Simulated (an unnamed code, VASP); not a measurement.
## Two plane-wave programs on PbS

```
Pb S
1.0
     0.00000    3.00453    3.00453
     3.00453    0.00000    3.00453
     3.00453    3.00453    0.00000
Pb S
1 1
Direct
  0.53328 0.46672 0.53328
  0.00000 0.00000 0.00000
```

Alike in both runs: task single point; functional PBE; k mesh 10 × 10 × 10; occupations gaussian, width 0.05 eV; no spin polarisation.

|  | VASP | unnamed code |
| --- | --- | --- |
| version | VASP 6.6.1 | unnamed code |
| potentials or method | VASP PAW PBE potentials, release 64 (Pb_d, S) | scalar-relativistic, plane waves, PAW |
| plane-wave cutoff (eV) | 520 | 420 |
| valence electrons in the cell | 20 | 20 |

```tsv
	VASP	unnamed code	unnamed code less VASP
gap on the k mesh at the Fermi level (eV)	0.77	0.77	-0.005
least direct gap on the mesh (eV)	0.77	0.77	-0.005
pressure (GPa)	0.5	0.6	+0.07
traceless stress, the component that is largest in VASP (GPa)	0.93	0.93	-0.004
rms of the force components (eV/Å)	0.075	0.074	-0.0009
```

Atom by atom the forces differ by 0.001 eV/Å (rms over components). The functional is the same, so the differences come from potentials, cutoffs and numerics.

Neither program's run includes spin-orbit coupling.

Time and hardware:

|  | VASP | unnamed code |
| --- | --- | --- |
| wall time | not given | 2.5 s |
| run on | 1 core | 4 threads |
| processor | Intel Xeon 6975P-C (Granite Rapids) | Arm Neoverse V2 |
| launch command | `mpirun -np 1 vasp_std > vasp.out` | `dft run input.yaml --threads 4 --pin off --max-ram 7168MiB --backend cpu --events-out ev --progress --plain --runs-dir out` |

Each run was timed once on a shared host, so it is rough. A run may also have computed things that aren't shown. The unnamed code was a development build.
